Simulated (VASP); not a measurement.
# SrO (P1) in VASP: further runs

Runs on SrO. Level: PBE. Tasks: single point.

All numbers are computed with VASP 6.6.1; they aren't measurements. Logs are shortened: lines on timing, memory, paths and dates and some standing lists are left out, and cuts for length are marked.

## (1) The cell of the first run

The typed cell holds 16 atoms: a = 7.246 Å, b = 7.246 Å, c = 7.302 Å, α = 75.64°, β = 60.25°, γ = 60.00°.

## (2) Single point, PBE

The input, INCAR:

```
  PREC = Accurate
  ENCUT = 520
  EDIFF = 1E-7
  ISMEAR = -1
  SIGMA = 0.1551
  LREAL = Auto
  LASPH = T
  NELM = 60
  ALGO = Normal
  ISIF = 2
  LWAVE = F
  LCHARG = F
  GGA = PE
  NBANDS = 78
```

The input, KPOINTS:

```
Automatic mesh
0
Gamma
  2 2 2
  0.5 0.5 0.5
```

The input, POSCAR:

```
SrO
1.0
   -7.2459561971      0.0000000000      0.0000000000
   -3.6229780985     -6.2751821414      0.0000000000
   -3.6229780985      0.0000000000      6.3392428589
Sr O
8 8
Direct
    0.5440353168      0.1762688278      0.2502429762
    0.0671605324      0.1751327651      0.2445934056
    0.5386952382      0.6559148256      0.2559747333
    0.0156788812      0.6846566208      0.2632090357
    0.9620292299      0.3136242034      0.7545410558
    0.4627635581      0.3126921189      0.7384833022
    0.9612741543      0.8511069288      0.7418228178
    0.4424187353      0.8276147023      0.7457523091
    0.4753497643      0.5027371204     -0.0005230909
    0.0124608102      0.4899194845     -0.0000850259
    0.4706600740      0.0165515514     -0.0222742689
    0.0496457543     -0.0283016486     -0.0144394216
    0.2629174650      0.4673802184      0.4956809622
    0.7510580266      0.5179793872      0.5071249156
    0.2727874282      0.0014434641      0.4839006910
    0.7587937730     -0.0343218723      0.4690400835
```

Potentials or basis: VASP PAW PBE potentials, release 64 (Sr_sv, O).

Launch:

```sh
cat potpaw_PBE.64/Sr_sv/POTCAR potpaw_PBE.64/O/POTCAR > POTCAR
mpirun -np 1 vasp_std > vasp.out
```

OUTCAR:

```text
PREC = Accurate
   ENCUT = 520
   EDIFF = 1E-7
   ISMEAR = -1
   LREAL = Auto
   LASPH = T
   NELM = 60
   ISIF = 2
   GGA = PE

 ion  position               nearest neighbor table
   1  0.544  0.176  0.250-  13 2.40  16 2.49  15 2.54   9 2.60  12 2.88  11 2.90   3 3.47   2 3.48
                             4 3.52   6 3.62   5 3.69   4 3.73   2 3.77   3 3.78   5 3.81   7 3.81
   2  0.067  0.175  0.245-  11 2.40  10 2.52  15 2.54  14 2.72  12 2.75  16 2.92   1 3.48   4 3.55
                             3 3.62   3 3.65   6 3.66   5 3.70   4 3.72   7 3.75   1 3.77   5 3.81
   3  0.539  0.656  0.256-  15 2.61  13 2.64  14 2.66   9 2.71  10 2.71  11 2.88   1 3.47   4 3.59
                             2 3.62   2 3.65   4 3.66   8 3.70   7 3.73   6 3.74   1 3.78   5 3.84
   4  0.016  0.685  0.263-  16 2.20  14 2.48  12 2.53   9 2.65  10 2.67  13 2.73   1 3.52   2 3.55
                             3 3.59   3 3.66   8 3.70   2 3.72   1 3.73   7 3.75   8 3.82   7 3.85
   5  0.962  0.314  0.755-  15 2.61  12 2.61  13 2.62  14 2.63  10 2.69   9 2.76   7 3.38   8 3.49
                             6 3.57   6 3.68   1 3.69   2 3.70   8 3.76   1 3.81   2 3.81   3 3.84
   6  0.463  0.313  0.738-  11 2.40  13 2.54  10 2.60   9 2.67  16 2.77  14 2.79   7 3.49   5 3.57
                             8 3.58   1 3.62   2 3.66   8 3.67   5 3.68   3 3.74   7 3.77   2 3.86
   7  0.961  0.851  0.742-  12 2.61  15 2.66  16 2.77  11 2.78  10 2.80  13 2.87   5 3.38   8 3.42
                             6 3.49   3 3.73   4 3.75   2 3.75   6 3.77   1 3.81   8 3.83   4 3.85
   8  0.442  0.828  0.746-  12 2.29  14 2.48  15 2.52  11 2.56   9 2.60  16 2.65   7 3.42   5 3.49
                             6 3.58   6 3.67   3 3.70   4 3.70   5 3.76   4 3.82   7 3.83   1 3.83
   9  0.475  0.503  0.999-   8 2.60   1 2.60   4 2.65   6 2.67   3 2.71   5 2.76
  10  0.012  0.490  1.000-   2 2.52   6 2.60   4 2.67   5 2.69   3 2.71   7 2.80
  11  0.471  0.017  0.978-   2 2.40   6 2.40   8 2.56   7 2.78   3 2.88   1 2.90
  12  0.050  0.972  0.986-   8 2.29   4 2.53   7 2.61   5 2.61   2 2.75   1 2.88
  13  0.263  0.467  0.496-   1 2.40   6 2.54   5 2.62   3 2.64   4 2.73   7 2.87
  14  0.751  0.518  0.507-   8 2.48   4 2.48   5 2.63   3 2.66   2 2.72   6 2.79
  15  0.273  0.001  0.484-   8 2.52   1 2.54   2 2.54   5 2.61   3 2.61   7 2.66
  16  0.759  0.966  0.469-   4 2.20   1 2.49   8 2.65   6 2.77   7 2.77   2 2.92

  LATTYP: Found a face centered orthorhombic cell.
 ALAT       =     7.2459561971
 B/A-ratio  =     1.7320508076
 C/A-ratio  =     1.7497325919

  Lattice vectors:

 A1 = (   0.0000000001,  -6.2751821414,   6.3392428589)
 A2 = (  -3.6229780985,   0.0000000000,   6.3392428589)
 A3 = (  -3.6229780985,  -6.2751821414,   0.0000000000)

Analysis of symmetry for initial positions (statically):
=====================================================================
 Subroutine PRICEL returns:
 Original cell was already a primitive cell.

 Routine SETGRP: Setting up the symmetry group for a
 face centered orthorhombic supercell.

 Subroutine GETGRP returns: Found  1 space group operations
 (whereof  1 operations were pure point group operations)
 out of a pool of  8 trial point group operations.

The static configuration has the point symmetry C_1 .

Analysis of symmetry for dynamics (positions and initial velocities):
=====================================================================
 Subroutine PRICEL returns:
 Original cell was already a primitive cell.

 Routine SETGRP: Setting up the symmetry group for a
 face centered orthorhombic supercell.

 Subroutine GETGRP returns: Found  1 space group operations
 (whereof  1 operations were pure point group operations)
 out of a pool of  8 trial point group operations.

The dynamic configuration has the point symmetry C_1 .

 Subroutine INISYM returns: Found  1 space group operations
 (whereof  1 operations are pure point group operations),
 and found     1 'primitive' translations

----------------------------------------------------------------------------------------

                                     Primitive cell

  volume of cell :     288.2434

  direct lattice vectors                    reciprocal lattice vectors
    -7.245956197  0.000000000  0.000000000    -0.138008011  0.079678962 -0.078873773
    -3.622978098 -6.275182141  0.000000000     0.000000000 -0.159357924  0.000000000
    -3.622978098  0.000000000  6.339242859     0.000000000  0.000000000  0.157747545

  length of vectors
     7.245956197  7.245956197  7.301504662     0.177808942  0.159357924  0.157747545

  position of ions in fractional coordinates (direct lattice)
     0.544035317  0.176268828  0.250242976
     0.067160532  0.175132765  0.244593406
     0.538695238  0.655914826  0.255974733
     0.015678881  0.684656621  0.263209036
     0.962029230  0.313624203  0.754541056
     0.462763558  0.312692119  0.738483302
[... 8 lines left out ...]
     0.272787428  0.001443464  0.483900691
     0.758793773  0.965678128  0.469040083

  ion indices of the primitive-cell ions
   primitive index   ion index
                 1           1
                 2           2
                 3           3
                 4           4
                 5           5
                 6           6
[... 8 lines left out ...]
                15          15
                16          16

----------------------------------------------------------------------------------------

 KPOINTS: Automatic mesh

Automatic generation of k-mesh.
 Grid dimensions read from file:
 generate k-points for:    2    2    2

 Generating k-lattice:

  Cartesian coordinates                     Fractional coordinates (reciprocal lattice)
    -0.069004005  0.039839481 -0.039436886     0.500000000  0.000000000  0.000000000
     0.000000000 -0.079678962  0.000000000     0.000000000  0.500000000  0.000000000
     0.000000000  0.000000000  0.078873773     0.000000000  0.000000000  0.500000000

  Length of vectors
     0.088904471  0.079678962  0.078873773

  Shift w.r.t. Gamma in fractional coordinates (k-lattice)
     0.500000000  0.500000000  0.500000000

 Subroutine IBZKPT returns following result:
 ===========================================

 Found     16 irreducible k-points:

 Following reciprocal coordinates:
            Coordinates               Weight
  0.250000  0.250000  0.250000      2.000000
  0.250000  0.000000  0.000000      2.000000
 -0.250000  0.000000 -0.250000      2.000000
 -0.250000 -0.250000 -0.000000      2.000000
 -0.250000  0.250000  0.250000      2.000000
 -0.250000  0.500000  0.500000      2.000000
[... 8 lines left out ...]
  0.250000  0.000000 -0.250000      2.000000
  0.250000  0.250000  0.500000      2.000000
   k-points           NKPTS =     16   k-points in BZ     NKDIM =     16   number of bands    NBANDS=     78
   number of dos      NEDOS =    301   number of ions     NIONS =     16
   total plane-waves  NPLWV = 157464
   dimension x,y,z NGX =    54 NGY =   54 NGZ =   54
   dimension x,y,z NGXF=   108 NGYF=  108 NGZF=  108
   ions per type =               8   8
   NGX,Y,Z   is equivalent  to a cutoff of  12.39, 12.39, 12.30 a.u.
   NGXF,Y,Z  is equivalent  to a cutoff of  24.78, 24.78, 24.59 a.u.
 SYSTEM =  unknown system
   PREC   = accura    normal or accurate (medium, high low for compatibility)
   ISTART =      0    job   : 0-new  1-cont  2-samecut
   ICHARG =      2    charge: 1-file 2-atom 10-const
   ISPIN  =      1    spin polarized calculation?
   LNONCOLLINEAR =      F non collinear calculations
   LSORBIT =      F    spin-orbit coupling
   LASPH  =      T    aspherical Exc in radial PAW
   ENCUT  =  520.0 eV  38.22 Ry    6.18 a.u.  13.47 13.47 13.58*2*pi/ulx,y,z
   NELM   =     60;   NELMIN=  2; NELMDL= -5     # of ELM steps
   EDIFF  = 0.1E-06   stopping-criterion for ELM
   LREAL  =      T    real-space projection
   EDIFFG = 0.1E-05   stopping-criterion for IOM
   NSW    =      0    number of steps for IOM
   IBRION =     -1    ionic relax: 0-MD 1-quasi-New 2-CG
   NFREE  =      0    steps in history (QN), initial steepest desc. (CG)
   ISIF   =      2    stress and relaxation
   ISYM   =      2    0-nonsym 1-usesym 2-fastsym
   POTIM  = 0.5000    time-step for ionic-motion
   TEBEG  =    0.0;   TEEND  =   0.0 temperature during run
   PSTRESS=    0.0 pullay stress
   NELECT =     128.0000    total number of electrons
   NUPDOWN=      -1.0000    fix difference up-down
   EMIN   =  10.00;   EMAX   =-10.00  energy-range for DOS
   EFERMI =   0.00;   METHOD = LEGACY
   ISMEAR =    -1;   SIGMA  =   0.16  broadening in eV -4-tet -1-fermi 0-gaus
   EFERMI_NEDOS =   21; number of points for ismear=-14 and -15
   IALGO  =     38    algorithm
   IMIX   =      4    mixing-type and parameters
     AMIX     =   0.40;   BMIX     =  1.00
     AMIX_MAG =   1.60;   BMIX_MAG =  1.00
  volume/ion in A,a.u.               =      18.02       121.57
  Fermi-wavevector in a.u.,A,eV,Ry     =   1.248988  2.360246 21.224702  1.559972
  Thomas-Fermi vector in A             =   2.383050
   LORBIT       =      0    0 simple, 1 ext, 2 COOP (PROOUT), +10 PAW based schemes
   GGA     = PE    functional components
   LHFCALC =     F    Hartree Fock is set to
   AEXX    =    0.0000 exact exchange contribution
   IVDW    =     0    specifies the selected vdW correction
   LEPSILON=     F    determine dielectric tensor
   LRPA    =     F    only Hartree local field effects (RPA)
 non-spin polarized calculation
  energy-cutoff  :      520.00
  volume of cell :      288.24
 maximum number of plane-waves:      7769
 NGX is ok and might be reduce to    54

 number of electron     128.0000001 magnetization

 Free energy of the ion-electron system (eV)
  ---------------------------------------------------
  ext. energy  EPLUGINS =         0.00000000
  ---------------------------------------------------
  free energy    TOTEN  =       -93.11684363 eV

  energy without entropy =      -93.11654505  energy(sigma->0) =      -93.11669434

 E-fermi :   3.4444     XC(G=0):  -9.7368

 val. band max:        1.8856854354   @ k =   0.2500   0.2500   0.2500
 cond. band min:       4.9434269191   @ k =  -0.2500   0.0000  -0.2500
 fundamental gap:      3.0577414837
 Fermi energy:         3.4444479013

 k-point     1 :       0.2500    0.2500    0.2500
  band No.  band energies     occupation
      1     -32.1261      2.00000
      2     -31.6661      2.00000
      3     -31.3843      2.00000
      4     -31.1859      2.00000
      5     -31.1257      2.00000
      6     -31.0379      2.00000
[... 68 lines left out ...]
     75       7.6899      0.00000
     76       8.1641      0.00000

 k-point     2 :       0.2500    0.0000    0.0000
  band No.  band energies     occupation
      1     -32.1261      2.00000
      2     -31.6663      2.00000
      3     -31.3838      2.00000
      4     -31.1856      2.00000
      5     -31.1263      2.00000
      6     -31.0381      2.00000
[... 68 lines left out ...]
     75       7.7049      0.00000
     76       8.2261      0.00000

 k-point     3 :      -0.2500    0.0000   -0.2500
  band No.  band energies     occupation
      1     -32.1262      2.00000
      2     -31.6661      2.00000
      3     -31.3837      2.00000
      4     -31.1864      2.00000
      5     -31.1252      2.00000
      6     -31.0384      2.00000
[... 1016 lines left out ...]
     75       7.5519      0.00000
     76       8.0223      0.00000

 k-point    16 :       0.2500    0.2500    0.5000
  band No.  band energies     occupation
      1     -32.1259      2.00000
      2     -31.6661      2.00000
      3     -31.3832      2.00000
      4     -31.1857      2.00000
      5     -31.1261      2.00000
      6     -31.0392      2.00000
[... 68 lines left out ...]
     75       7.6131      0.00000
     76       7.8921      0.00000
 [bands above 76 left out]

------------------------ aborting loop because EDIFF is reached ----------------------------------------

  FORCE on cell =-STRESS in cart. coord.  units (eV):
  Direction    XX          YY          ZZ          XY          YZ          ZX
  --------------------------------------------------------------------------------------
  -------------------------------------------------------------------------------------
  Total       -1.1969244      1.1204696     -1.3478950     -0.4739219     -2.1449723      1.6519749
  in kB       -6.6530051      6.2280374     -7.4921629     -2.6342557    -11.9226513      9.1823661
  external PRESSURE =      -2.6390435 kB  Pullay stress =       0.0000000 kB

 VOLUME and BASIS-vectors are now :
 -----------------------------------------------------------------------------
  energy-cutoff  :      520.00
  volume of cell :      288.24
      direct lattice vectors                 reciprocal lattice vectors
    -7.245956197  0.000000000  0.000000000    -0.138008011  0.079678962 -0.078873773
    -3.622978098 -6.275182141  0.000000000     0.000000000 -0.159357924  0.000000000
    -3.622978098  0.000000000  6.339242859     0.000000000  0.000000000  0.157747545

 POSITION                                       TOTAL-FORCE (eV/Angst)
 -----------------------------------------------------------------------------------
     -5.48730     -1.10612      1.58635         0.449543      0.326892     -0.270228
     -2.00730     -1.09899      1.55054         0.700771      0.043043     -0.479327
     -7.20712     -4.11598      1.62269        -0.095308     -0.211991     -0.552893
     -3.54771     -4.29634      1.66855        -0.520647      1.944501     -1.376173
    -10.84076     -1.96805      4.78322        -0.420416     -1.193679     -0.071420
     -7.16155     -1.96220      4.68142        -0.064419     -0.897130      0.497370
[... 8 lines left out ...]
     -3.73500     -0.00906      3.06756         0.961677      0.165317      0.100612
    -10.69614     -6.05981      2.97336        -0.953088     -2.135923      1.529112
 -----------------------------------------------------------------------------------
    total drift:                                0.001920      0.010582     -0.003640

  FREE ENERGIE OF THE ION-ELECTRON SYSTEM (eV)
  ---------------------------------------------------
  free  energy   TOTEN  =       -93.1168436301 eV

  energy  without entropy=      -93.1165450547  energy(sigma->0) =      -93.11669434
```

It took 15 min on 1 thread of Intel Xeon Platinum 8259CL at 2.50GHz (Skylake/Cascade Lake), shared host; peak memory 0.51 GiB.

What came out:

- Free energy: -93.1168 eV
- Pressure: -0.3 GPa
- Largest force: 2.794 eV/Å
- Band gap on the k mesh: 3.06 eV

Forces in eV/Å, atoms in the order of the input:
```
Sr   0.450  0.327 -0.270
Sr   0.701  0.043 -0.479
Sr  -0.095 -0.212 -0.553
Sr  -0.521  1.945 -1.376
Sr  -0.420 -1.194 -0.071
Sr  -0.064 -0.897  0.497
Sr   0.694  1.208  0.381
Sr  -1.530  0.701 -0.026
O   -0.877  0.667  0.041
O    0.798 -0.378 -0.189
O   -1.254  0.646  0.161
O    1.767 -1.292  0.298
O   -0.428 -0.744  0.277
O    0.772  1.150 -0.321
O    0.962  0.165  0.101
O   -0.953 -2.136  1.529
```

Stress tensor (GPa, compression positive):
```
-0.67 -0.26  0.92
-0.26  0.62 -1.19
 0.92 -1.19 -0.75
```

Levels at points of the mesh, in eV from the valence-band top:
| k point | band 60 | band 61 | band 62 | band 63 | band 64 | band 65 | band 66 | band 67 | band 68 | band 69 |
| --- | --- | --- | --- | --- | --- | --- | --- | --- | --- | --- |
| (0.25, 0.25, 0.25) | -0.57 | -0.48 | -0.44 | -0.35 | 0.00 | 3.06 | 3.37 | 3.81 | 3.97 | 4.15 |

Caveat: the k points lie up to 0.56 Å⁻¹ apart; the atoms stand as in a frame of molecular dynamics; a shifted mesh leaves out Γ, where band edges can lie; forces of over 1 eV/Å act on the atoms, so gaps and moduli don't describe the material at rest. A k mesh can miss the band edges.

## (3) Single point, PBE

The input, INCAR:

```
SYSTEM = SrO
PREC = Accurate ; ENCUT = 520
EDIFF = 1E-6 ; ISMEAR = -1
SIGMA = 0.1551 ; LREAL = Auto
LASPH = .TRUE. ; NELM = 80
ALGO = Normal ; ISIF = 2
LWAVE = .FALSE. ; LCHARG = .FALSE.
GGA = PE ; NBANDS = 78
```

KPOINTS is that of step 2.

The input, POSCAR:

```
SrO
1.0
   -7.2459561971      0.0000000000      0.0000000000
   -3.6229780985     -6.2751821414      0.0000000000
   -3.6229780985      0.0000000000      6.3392428589
Sr O
8 8
Direct
    0.5493832601      0.1757348193      0.2479638397
    0.0744757700      0.1828037775      0.2385015109
    0.5419095930      0.6481736957      0.2578041316
    0.0093602142      0.6851138187      0.2651608461
    0.9659554064      0.3057554278      0.7572486347
    0.4664877467      0.3057818812      0.7308267096
    0.9636797496      0.8578307177      0.7385086996
    0.4347683601      0.8242662736      0.7423897624
    0.4766200057      0.4970368875      0.0025566145
    0.0116063544      0.4919031720     -0.0020338391
    0.4728120953      0.0112626213     -0.0216076278
    0.0443973045     -0.0261544600     -0.0127005704
    0.2609009367      0.4552543553      0.5070062895
    0.7568845102      0.5111808594      0.5004943131
    0.2790661226     -0.0100628155      0.4771860090
    0.7511029718     -0.0258658627      0.4749488333
```

Potentials or basis: VASP PAW PBE potentials, release 64 (Sr_sv, O).

Launch:

```sh
cat potpaw_PBE.64/Sr_sv/POTCAR potpaw_PBE.64/O/POTCAR > POTCAR
mpirun -np 1 vasp_std > vasp.out
```

It took 13 min on 1 thread of Intel Xeon Platinum 8259CL at 2.50GHz (Skylake/Cascade Lake), shared host; peak memory 0.51 GiB.

It converged, with:

- Free energy: -92.9010 eV
- Pressure: -0.1 GPa
- Largest force: 2.382 eV/Å
- Band gap on the k mesh: 3.12 eV (least direct gap 3.13 eV)

Forces on the atoms (eV/Å):
```
Sr   0.652  0.435 -0.272
Sr   0.816  0.376 -0.323
Sr   0.035 -0.415 -0.823
Sr  -0.787  1.481 -1.160
Sr  -0.366 -1.635 -0.158
Sr  -0.276 -0.775  0.729
Sr   1.219  1.477  0.464
Sr  -2.191  0.914  0.197
O   -0.786  0.533  0.027
O    0.732 -0.358 -0.109
O   -1.175  0.556 -0.061
O    1.668 -1.218  0.252
O   -0.290 -0.870 -0.144
O    0.785  0.959 -0.053
O    0.862  0.023  0.303
O   -0.899 -1.482  1.131
```

Stress tensor (GPa, compression positive):
```
-0.15 -0.36  0.60
-0.36  0.55 -0.96
 0.60 -0.96 -0.55
```

Levels at points of the mesh, in eV from the valence-band top:
| k point | band 61 | band 62 | band 63 | band 64 | band 65 | band 66 | band 67 | band 68 |
| --- | --- | --- | --- | --- | --- | --- | --- | --- |
| (0.25, 0.25, 0.25) | -0.46 | -0.38 | -0.29 | 0.00 | 3.14 | 3.42 | 3.84 | 3.98 |

Caveat: the k points lie up to 0.56 Å⁻¹ apart; the atoms stand as in a frame of molecular dynamics; a shifted mesh leaves out Γ, where band edges can lie; forces of over 1 eV/Å act on the atoms, so gaps and moduli don't describe the material at rest. A k mesh can miss the band edges.
